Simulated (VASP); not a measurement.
# TaN (Pm-3m) in VASP: further runs

TaN is run at these levels: PBEsol; tasks: single point, relaxation of cell and atoms.

Everything below comes from runs of VASP 6.6.1. Logs are shortened: lines on timing, memory, paths and dates and some standing lists are left out, and cuts for length are marked.

## (1) The cell of the first run

The structure is cubic, space group Pm-3m (No. 221). The conventional cell has a = 2.723 Å, b = 2.723 Å, c = 2.723 Å, α = 90.00°, β = 90.00°, γ = 90.00°. Ta (site symmetry m-3m) has 8 N at 2.36 Å and 6 Ta at 2.72 Å within 3.1 Å. N (site symmetry m-3m) has 8 Ta at 2.36 Å and 6 N at 2.72 Å within 3.1 Å.

## (2) Single point, PBEsol

File INCAR:

```
SYSTEM = TaN
ALGO = Normal ; EDIFF = 1E-6
ENCUT = 600 ; GGA = PS
GGA_COMPAT = .False. ; ISIF = 2
ISMEAR = -1 ; LASPH = .True.
LCHARG = .False. ; LREAL = .False.
LWAVE = .False. ; NBANDS = 15
NELM = 120 ; PREC = Accurate
SIGMA = 0.05
```

File KPOINTS:

```
k-points
0
Gamma
  9 9 9
  0 0 0
```

File POSCAR:

```
TaN
1.0
    2.7232615849      0.0000000000      0.0000000000
    0.0000000000      2.7232615849      0.0000000000
    0.0000000000      0.0000000000      2.7232615849
Ta N
1 1
Direct
    0.0000000000      0.0000000000      0.0000000000
    0.5000000000      0.5000000000      0.5000000000
```

Potentials or basis: VASP PAW PBE potentials, release 64 (Ta_pv, N).

Command:

```console
$ cat potpaw_PBE.64/Ta_pv/POTCAR potpaw_PBE.64/N/POTCAR > POTCAR
$ mpirun -np 1 vasp_std > vasp.out
```

OUTCAR:

```text
SYSTEM = TaN
   EDIFF = 1E-6
   ENCUT = 600
   GGA = PS
   ISIF = 2
   ISMEAR = -1
   LASPH = .True.
   LREAL = .False.
   NELM = 120
   PREC = Accurate

 ion  position               nearest neighbor table
   1  0.000  0.000  0.000-   2 2.36   2 2.36   2 2.36   2 2.36   2 2.36   2 2.36   2 2.36   2 2.36

   2  0.500  0.500  0.500-   1 2.36   1 2.36   1 2.36   1 2.36   1 2.36   1 2.36   1 2.36   1 2.36

  LATTYP: Found a simple cubic cell.
 ALAT       =     2.7232615849

  Lattice vectors:

 A1 = (   2.7232615849,   0.0000000000,   0.0000000000)
 A2 = (   0.0000000000,   2.7232615849,   0.0000000000)
 A3 = (   0.0000000000,   0.0000000000,   2.7232615849)

Analysis of symmetry for initial positions (statically):
=====================================================================
 Subroutine PRICEL returns:
 Original cell was already a primitive cell.

 Routine SETGRP: Setting up the symmetry group for a
 simple cubic supercell.

 Subroutine GETGRP returns: Found 48 space group operations
 (whereof 48 operations were pure point group operations)
 out of a pool of 48 trial point group operations.

The static configuration has the point symmetry O_h .

Analysis of symmetry for dynamics (positions and initial velocities):
=====================================================================
 Subroutine PRICEL returns:
 Original cell was already a primitive cell.

 Routine SETGRP: Setting up the symmetry group for a
 simple cubic supercell.

 Subroutine GETGRP returns: Found 48 space group operations
 (whereof 48 operations were pure point group operations)
 out of a pool of 48 trial point group operations.

The dynamic configuration has the point symmetry O_h .

 Subroutine INISYM returns: Found 48 space group operations
 (whereof 48 operations are pure point group operations),
 and found     1 'primitive' translations

----------------------------------------------------------------------------------------

                                     Primitive cell

  volume of cell :      20.1961

  direct lattice vectors                    reciprocal lattice vectors
     2.723261585  0.000000000  0.000000000     0.367206737  0.000000000  0.000000000
     0.000000000  2.723261585  0.000000000     0.000000000  0.367206737  0.000000000
     0.000000000  0.000000000  2.723261585     0.000000000  0.000000000  0.367206737

  length of vectors
     2.723261585  2.723261585  2.723261585     0.367206737  0.367206737  0.367206737

  position of ions in fractional coordinates (direct lattice)
     0.000000000  0.000000000  0.000000000
     0.500000000  0.500000000  0.500000000

  ion indices of the primitive-cell ions
   primitive index   ion index
                 1           1
                 2           2

----------------------------------------------------------------------------------------

 KPOINTS: k-points

Automatic generation of k-mesh.
 Grid dimensions read from file:
 generate k-points for:    9    9    9

 Generating k-lattice:

  Cartesian coordinates                     Fractional coordinates (reciprocal lattice)
     0.040800749  0.000000000  0.000000000     0.111111111  0.000000000  0.000000000
     0.000000000  0.040800749  0.000000000     0.000000000  0.111111111  0.000000000
     0.000000000  0.000000000  0.040800749     0.000000000  0.000000000  0.111111111

  Length of vectors
     0.040800749  0.040800749  0.040800749

  Shift w.r.t. Gamma in fractional coordinates (k-lattice)
     0.000000000  0.000000000  0.000000000

 Subroutine IBZKPT returns following result:
 ===========================================

 Found     35 irreducible k-points:

 Following reciprocal coordinates:
            Coordinates               Weight
  0.000000  0.000000  0.000000      1.000000
  0.111111  0.000000  0.000000      6.000000
  0.222222  0.000000  0.000000      6.000000
  0.333333  0.000000  0.000000      6.000000
  0.444444  0.000000  0.000000      6.000000
  0.111111  0.111111  0.000000     12.000000
[... 16 lines left out ...]
  0.333333  0.333333  0.111111     24.000000
  0.444444  0.333333  0.111111     48.000000
 [... further k-points ...]
   k-points           NKPTS =     35   k-points in BZ     NKDIM =     35   number of bands    NBANDS=     15
   number of dos      NEDOS =    301   number of ions     NIONS =      2
   total plane-waves  NPLWV =  13824
   dimension x,y,z NGX =    24 NGY =   24 NGZ =   24
   dimension x,y,z NGXF=    48 NGYF=   48 NGZF=   48
   ions per type =               1   1
   NGX,Y,Z   is equivalent  to a cutoff of  14.65, 14.65, 14.65 a.u.
   NGXF,Y,Z  is equivalent  to a cutoff of  29.30, 29.30, 29.30 a.u.
 SYSTEM =  TaN
   PREC   = accura    normal or accurate (medium, high low for compatibility)
   ISTART =      0    job   : 0-new  1-cont  2-samecut
   ICHARG =      2    charge: 1-file 2-atom 10-const
   ISPIN  =      1    spin polarized calculation?
   LNONCOLLINEAR =      F non collinear calculations
   LSORBIT =      F    spin-orbit coupling
   LASPH  =      T    aspherical Exc in radial PAW
   ENCUT  =  600.0 eV  44.10 Ry    6.64 a.u.   5.44  5.44  5.44*2*pi/ulx,y,z
   NELM   =    120;   NELMIN=  2; NELMDL= -5     # of ELM steps
   EDIFF  = 0.1E-05   stopping-criterion for ELM
   LREAL  =      F    real-space projection
   EDIFFG = 0.1E-04   stopping-criterion for IOM
   NSW    =      0    number of steps for IOM
   IBRION =     -1    ionic relax: 0-MD 1-quasi-New 2-CG
   NFREE  =      0    steps in history (QN), initial steepest desc. (CG)
   ISIF   =      2    stress and relaxation
   ISYM   =      2    0-nonsym 1-usesym 2-fastsym
   POTIM  = 0.5000    time-step for ionic-motion
   TEBEG  =    0.0;   TEEND  =   0.0 temperature during run
   PSTRESS=    0.0 pullay stress
   NELECT =      16.0000    total number of electrons
   NUPDOWN=      -1.0000    fix difference up-down
   EMIN   =  10.00;   EMAX   =-10.00  energy-range for DOS
   EFERMI =   0.00;   METHOD = LEGACY
   ISMEAR =    -1;   SIGMA  =   0.05  broadening in eV -4-tet -1-fermi 0-gaus
   EFERMI_NEDOS =   21; number of points for ismear=-14 and -15
   IALGO  =     38    algorithm
   IMIX   =      4    mixing-type and parameters
     AMIX     =   0.40;   BMIX     =  1.00
     AMIX_MAG =   1.60;   BMIX_MAG =  1.00
  volume/ion in A,a.u.               =      10.10        68.15
  Fermi-wavevector in a.u.,A,eV,Ry     =   1.514812  2.862580 31.220691  2.294656
  Thomas-Fermi vector in A             =   2.624420
   LORBIT       =      0    0 simple, 1 ext, 2 COOP (PROOUT), +10 PAW based schemes
   GGA     = PS    functional components
   LHFCALC =     F    Hartree Fock is set to
   AEXX    =    0.0000 exact exchange contribution
   IVDW    =     0    specifies the selected vdW correction
   LEPSILON=     F    determine dielectric tensor
   LRPA    =     F    only Hartree local field effects (RPA)
 non-spin polarized calculation
  energy-cutoff  :      600.00
  volume of cell :       20.20
 maximum number of plane-waves:       691
 NGX is ok and might be reduce to    24

 number of electron      15.9999998 magnetization

 Free energy of the ion-electron system (eV)
  ---------------------------------------------------
  ext. energy  EPLUGINS =         0.00000000
  ---------------------------------------------------
  free energy    TOTEN  =       -22.22891895 eV

  energy without entropy =      -22.22308703  energy(sigma->0) =      -22.22600299

 E-fermi :   8.9139     XC(G=0): -13.9447

 val. band max:        8.8287820938   @ k =   0.2222   0.1111   0.0000
 cond. band min:       8.9525764087   @ k =   0.3333   0.3333   0.2222
 fundamental gap:      0.1237943149
 Fermi energy:         8.9138693778

 k-point     1 :       0.0000    0.0000    0.0000
  band No.  band energies     occupation
      1     -25.6332      2.00000
      2     -25.6332      2.00000
      3     -25.6332      2.00000
      4      -9.0545      2.00000
      5       4.4922      2.00000
      6       4.4922      2.00000
      7       6.7087      2.00000
      8       6.7087      2.00000
      9       6.7087      2.00000
     10      12.0306      0.00000
     11      13.4659      0.00000
     12      13.4659      0.00000
     13      13.4659      0.00000
     14      22.2915      0.00000
     15      27.2683      0.00000

 k-point     2 :       0.1111    0.0000    0.0000
  band No.  band energies     occupation
      1     -25.8117      2.00000
      2     -25.6173      2.00000
      3     -25.6173      2.00000
      4      -8.7871      2.00000
      5       4.0641      2.00000
      6       4.6180      2.00000
      7       6.4421      2.00000
      8       6.4421      2.00000
      9       6.8734      2.00000
     10      12.8113      0.00000
     11      13.5332      0.00000
     12      13.6078      0.00000
     13      13.6078      0.00000
     14      22.2913      0.00000
     15      25.3046      0.00000

 k-point     3 :       0.2222    0.0000    0.0000
  band No.  band energies     occupation
      1     -26.2429      2.00000
      2     -25.5769      2.00000
      3     -25.5769      2.00000
      4      -8.0707      2.00000
      5       2.5089      2.00000
      6       4.9579      2.00000
      7       5.8118      2.00000
      8       5.8118      2.00000
      9       8.4102      1.99992
     10      13.7085      0.00000
     11      13.9829      0.00000
     12      13.9829      0.00000
     13      14.3084      0.00000
     14      22.2905      0.00000
     15      22.5227      0.00000

 k-point     4 :       0.3333    0.0000    0.0000
  band No.  band energies     occupation
      1     -26.7017      2.00000
      2     -25.5305      2.00000
      3     -25.5305      2.00000
      4      -7.1204      2.00000
      5       0.7121      2.00000
      6       5.1577      2.00000
      7       5.1577      2.00000
      8       5.3902      2.00000
      9      10.9531      0.00000
     10      13.9173      0.00000
     11      14.4534      0.00000
     12      14.4534      0.00000
     13      15.8186      0.00000
     14      20.3303      0.00000
     15      22.2846      0.00000
[... 307 lines left out ...]
 k-point    22 :       0.4444    0.2222    0.1111
  band No.  band energies     occupation
      1     -26.8576      2.00000
      2     -26.0375      2.00000
      3     -25.6066      2.00000
      4      -6.4692      2.00000
      5       0.9382      2.00000
      6       3.3301      2.00000
      7       5.7096      2.00000
      8       7.1874      2.00000
      9      10.8953      0.00000
     10      11.5278      0.00000
     11      13.8054      0.00000
     12      14.3277      0.00000
     13      18.7265      0.00000
     14      21.9507      0.00000
     15      22.3553      0.00000

 k-point    23 :       0.3333    0.3333    0.1111
  band No.  band energies     occupation
      1     -26.5350      2.00000
      2     -26.4806      2.00000
      3     -25.5927      2.00000
      4      -6.6641      2.00000
      5       1.8525      2.00000
      6       3.2394      2.00000
      7       5.3813      2.00000
      8       7.5646      2.00000
      9      10.8076      0.00000
     10      11.2285      0.00000
     11      13.2521      0.00000
     12      13.4562      0.00000
     13      17.5269      0.00000
     14      22.2925      0.00000
     15      24.8093      0.00000

 k-point    24 :       0.4444    0.3333    0.1111
  band No.  band energies     occupation
      1     -26.7747      2.00000
      2     -26.4570      2.00000
      3     -25.5625      2.00000
      4      -6.5926      2.00000
      5       1.8932      2.00000
      6       3.0001      2.00000
      7       5.8535      2.00000
      8       7.2565      2.00000
      9      10.5595      0.00000
     10      10.8697      0.00000
     11      13.1982      0.00000
     12      14.4207      0.00000
     13      18.9989      0.00000
     14      22.2693      0.00000
     15      22.6191      0.00000

 [... further k-points ...]

------------------------ aborting loop because EDIFF is reached ----------------------------------------

  FORCE on cell =-STRESS in cart. coord.  units (eV):
  Direction    XX          YY          ZZ          XY          YZ          ZX
  --------------------------------------------------------------------------------------
  -------------------------------------------------------------------------------------
  Total        0.1069096      0.1069096      0.1069096      0.0000000      0.0000000     -0.0000000
  in kB        8.4812408      8.4812408      8.4812408      0.0000000      0.0000000     -0.0000000
  external PRESSURE =       8.4812408 kB  Pullay stress =       0.0000000 kB

 VOLUME and BASIS-vectors are now :
 -----------------------------------------------------------------------------
  energy-cutoff  :      600.00
  volume of cell :       20.20
      direct lattice vectors                 reciprocal lattice vectors
     2.723261585  0.000000000  0.000000000     0.367206737  0.000000000  0.000000000
     0.000000000  2.723261585  0.000000000     0.000000000  0.367206737  0.000000000
     0.000000000  0.000000000  2.723261585     0.000000000  0.000000000  0.367206737

 POSITION                                       TOTAL-FORCE (eV/Angst)
 -----------------------------------------------------------------------------------
      0.00000      0.00000      0.00000         0.000000      0.000000      0.000000
      1.36163      1.36163      1.36163         0.000000      0.000000      0.000000
 -----------------------------------------------------------------------------------
    total drift:                                0.000000      0.000000     -0.000000

  FREE ENERGIE OF THE ION-ELECTRON SYSTEM (eV)
  ---------------------------------------------------
  free  energy   TOTEN  =       -22.2289189525 eV

  energy  without entropy=      -22.2230870269  energy(sigma->0) =      -22.22600299
```

Run time: 9.3 s. Hardware: 1 thread of Intel Xeon 8481C, shared host; peak memory 0.15 GiB.

What came out:

```yaml
Free_energy: -22.2289 eV
Pressure: 0.8 GPa
Band_gap_on_the_k_mesh: zero (bands 8 and 9 overlap by 7.69 eV)
```

Levels at points of the mesh, in eV from the Fermi level:
| k point | band 5 | band 6 | band 7 | band 8 | band 9 | band 10 | band 11 | band 12 |
| --- | --- | --- | --- | --- | --- | --- | --- | --- |
| (0.00, 0.00, 0.00) | -4.42 | -4.42 | -2.21 | -2.21 | -2.21 | 3.12 | 4.55 | 4.55 |

Caveat: the PAW data sets were made with another functional, which shifts forces and pressure a little; spin-orbit coupling is left out, which moves the levels of the heavy elements.

(Part 1 of 2 ends here.)

The gap in the log of VASP goes by the Fermi energy; the results here count the filled bands.